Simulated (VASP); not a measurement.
# ZnO (Cm) in VASP: further runs, part 2 of 2

VASP 6.6.1. The steps go on from the part before.

## 4. Single point, PBE

Input file INCAR:

```
  PREC = Accurate
  ENCUT = 600
  EDIFF = 1E-6
  ISMEAR = 0
  SIGMA = 0.05
  LREAL = False
  LASPH = True
  NELM = 120
  ALGO = Normal
  ISIF = 2
  LWAVE = False
  LCHARG = False
  GGA = PE
  NBANDS = 26
  GGA_COMPAT = False
```

Input file KPOINTS:

```
Automatic mesh
0
Gamma
  12 12 6
```

Input file POSCAR:

```
ZnO
1.0
    3.2493987239      0.0000000000      0.0000000000
   -1.6246993619      2.8140618419      0.0000000000
    0.0000000000      0.0000000000      5.2038000000
Zn O
2 2
Direct
    0.3037797425      0.6518898713     -0.0052265525
    0.6371130758      0.3185565379      0.4947734475
    0.3333333333      0.6666666667      0.3821000000
    0.6666666667      0.3333333333      0.8821000000
```

Potentials or basis: VASP PAW PBE potentials, release 64 (Zn, O).

Launch:

```sh
cat potpaw_PBE.64/Zn/POTCAR potpaw_PBE.64/O/POTCAR > POTCAR
mpirun -np 1 vasp_std > vasp.out
```

OUTCAR:

```text
PREC = Accurate
   ENCUT = 600
   EDIFF = 1E-6
   ISMEAR = 0
   LREAL = False
   LASPH = True
   NELM = 120
   ISIF = 2
   GGA = PE

 ion  position               nearest neighbor table
   1  0.304  0.652  0.995-   4 1.89   4 2.01   4 2.01   3 2.02
   2  0.637  0.319  0.495-   3 1.93   3 1.93   4 2.02   3 2.05
   3  0.333  0.667  0.382-   2 1.93   2 1.93   1 2.02   2 2.05
   4  0.667  0.333  0.882-   1 1.89   1 2.01   1 2.01   2 2.02

  LATTYP: Found a hexagonal cell.
 ALAT       =     3.2493987239
 C/A-ratio  =     1.6014655148

  Lattice vectors:

 A1 = (   3.2493987239,   0.0000000000,   0.0000000000)
 A2 = (  -1.6246993619,   2.8140618419,   0.0000000000)
 A3 = (   0.0000000000,   0.0000000000,   5.2038000000)

Analysis of symmetry for initial positions (statically):
=====================================================================
 Subroutine PRICEL returns:
 Original cell was already a primitive cell.

 Routine SETGRP: Setting up the symmetry group for a
[... 164 lines left out ...]

 Free energy of the ion-electron system (eV)
  ---------------------------------------------------
  ext. energy  EPLUGINS =         0.00000000
  ---------------------------------------------------
  free energy    TOTEN  =       -17.76210435 eV

  energy without entropy =      -17.76210435  energy(sigma->0) =      -17.76210435

 E-fermi :   1.4645     XC(G=0): -10.9120

 val. band max:        1.2138237628   @ k =   0.0000   0.0000   0.0000
 cond. band min:       2.0326154501   @ k =   0.0000   0.0000   0.0000
 fundamental gap:      0.8187916873
 Fermi energy:         1.4645142158

 k-point     1 :       0.0000    0.0000    0.0000
  band No.  band energies     occupation
      1     -16.9011      2.00000
      2     -16.1771      2.00000
      3      -4.6042      2.00000
      4      -4.5694      2.00000
      5      -4.4618      2.00000
      6      -4.3538      2.00000
[... 685 lines left out ...]
     25      14.1857      0.00000
     26      15.4558      0.00000

 [... further k-points ...]
[... 5 lines left out ...]
  --------------------------------------------------------------------------------------
  -------------------------------------------------------------------------------------
  Total        2.2919478      2.1649476      1.3376911      0.1099854      0.4022529      0.6967213
  in kB       77.1717001     72.8955011     45.0411192      3.7032969     13.5441729     23.4591579
  external PRESSURE =      65.0361068 kB  Pullay stress =       0.0000000 kB

 VOLUME and BASIS-vectors are now :
 -----------------------------------------------------------------------------
  energy-cutoff  :      600.00
  volume of cell :       47.58
      direct lattice vectors                 reciprocal lattice vectors
     3.249398724  0.000000000  0.000000000     0.307749244  0.177679109  0.000000000
    -1.624699362  2.814061842  0.000000000     0.000000000  0.355358217  0.000000000
     0.000000000  0.000000000  5.203800000     0.000000000  0.000000000  0.192167262

 POSITION                                       TOTAL-FORCE (eV/Angst)
 -----------------------------------------------------------------------------------
     -0.07202      1.83446      5.17660         0.719661      0.415496      0.275874
      1.55268      0.89644      2.57470         0.499495      0.288383      0.258566
     -0.00000      1.87604      1.98837        -0.493046     -0.284660     -0.259692
      1.62470      0.93802      4.59027        -0.726110     -0.419220     -0.274748
 -----------------------------------------------------------------------------------
    total drift:                               -0.000612     -0.000355      0.001891

  FREE ENERGIE OF THE ION-ELECTRON SYSTEM (eV)
  ---------------------------------------------------
  free  energy   TOTEN  =       -17.7621043501 eV

  energy  without entropy=      -17.7621043501  energy(sigma->0) =      -17.76210435
```

OSZICAR:

```text
N       E                     dE             d eps       ncg     rms          rms(c)
DAV:   1     0.316192837982E+03    0.31619E+03   -0.19740E+04 12704   0.222E+03
DAV:   2     0.138571960959E+02   -0.30234E+03   -0.28289E+03 13224   0.442E+02
DAV:   3    -0.202951973467E+02   -0.34152E+02   -0.33651E+02 13870   0.148E+02
DAV:   4    -0.210201164288E+02   -0.72492E+00   -0.72305E+00 13958   0.217E+01
DAV:   5    -0.210237951263E+02   -0.36787E-02   -0.36784E-02 13586   0.161E+00    0.149E+01
DAV:   6    -0.175904331869E+02    0.34334E+01   -0.66914E+00 20192   0.623E+01    0.915E+00
DAV:   7    -0.177997181597E+02   -0.20928E+00   -0.29606E+00 12788   0.172E+01    0.546E+00
DAV:   8    -0.178103687602E+02   -0.10651E-01   -0.50389E-01 18690   0.755E+00    0.164E+00
DAV:   9    -0.177593311039E+02    0.51038E-01   -0.10481E-01 18526   0.638E+00    0.298E-01
DAV:  10    -0.177619965842E+02   -0.26655E-02   -0.37132E-02 12762   0.132E+00    0.134E-01
DAV:  11    -0.177620618387E+02   -0.65254E-04   -0.54817E-04 13436   0.218E-01    0.314E-02
DAV:  12    -0.177621019549E+02   -0.40116E-04   -0.77824E-05 14346   0.214E-01    0.199E-02
DAV:  13    -0.177621098907E+02   -0.79358E-05   -0.20052E-05 14474   0.946E-02    0.202E-02
DAV:  14    -0.177621042637E+02    0.56270E-05   -0.12581E-05 16510   0.426E-02    0.236E-03
DAV:  15    -0.177621043501E+02   -0.86399E-07   -0.33519E-06 12378   0.158E-02
   1 F= -.17762104E+02 E0= -.17762104E+02  d E =-.437925E-15
```

It took 11 min on 1 thread of Oxide Virtual Turin-like, shared host; peak memory 0.37 GiB.

Results:

```
Free energy            : -17.7621 eV
Pressure               : 6.5 GPa
Largest force          : 0.882 eV/Å
Band gap on the k mesh : 0.82 eV
```

Forces in eV/Å, atoms in the order of the input:
```
Zn   0.720  0.415  0.276
Zn   0.499  0.288  0.259
O   -0.493 -0.285 -0.260
O   -0.726 -0.419 -0.275
```

Stress tensor (GPa, compression positive):
```
7.72 0.37 2.35
0.37 7.29 1.35
2.35 1.35 4.50
```

Levels at points of the mesh, in eV from the valence-band top:
```tsv
k point	band 14	band 15	band 16	band 17	band 18	band 19	band 20	band 21	band 22	band 23
(0.00, 0.00, 0.00)	-0.75	-0.75	-0.14	-0.01	0.00	0.82	5.16	8.21	12.79	12.80
(0.50, 0.00, 0.00)	-3.60	-2.77	-2.28	-1.25	-0.92	5.77	6.86	7.65	8.46	10.51
(0.00, 0.50, 0.00)	-3.65	-2.81	-2.23	-1.29	-0.88	5.77	6.84	7.64	8.44	10.50
(0.00, 0.00, 0.50)	-2.24	-0.47	-0.47	-0.28	-0.27	3.46	3.46	10.03	10.03	12.83
(0.50, 0.00, 0.50)	-3.67	-1.67	-1.50	-1.45	-1.16	5.62	5.84	8.38	8.48	11.03
(0.00, 0.50, 0.50)	-3.73	-1.63	-1.51	-1.38	-1.22	5.66	5.77	8.40	8.45	11.07
```

Caveat: the cell differs from its parent crystal (all Zn atoms moved +0.087 Å, as atom 1 towards its neighbour atom 4 (O) at 1.974 Å); the cell stands under pressure.

## 5. Overview

```csv
cell,gap on the mesh (eV),pressure (GPa),largest force (eV/Å)
"as given, atomic positions A",0.80,6.1,0.45
"as given, atomic positions B",0.79,5.9,0.19
"as given, atomic positions C",0.82,6.5,0.88
```

Alike in all rows: task single point; level PBE; potentials or basis VASP PAW PBE potentials, release 64 (Zn, O); no spin polarisation; k mesh 12 × 12 × 6; cutoff (eV) 600; smearing gaussian 0.05 eV.

Caveats: the cell stands under pressure; semilocal functionals underestimate gaps, and a narrow one can read as zero (at least some runs).

Total energies depend on the potentials used, so only differences within one code and one set of settings carry meaning.
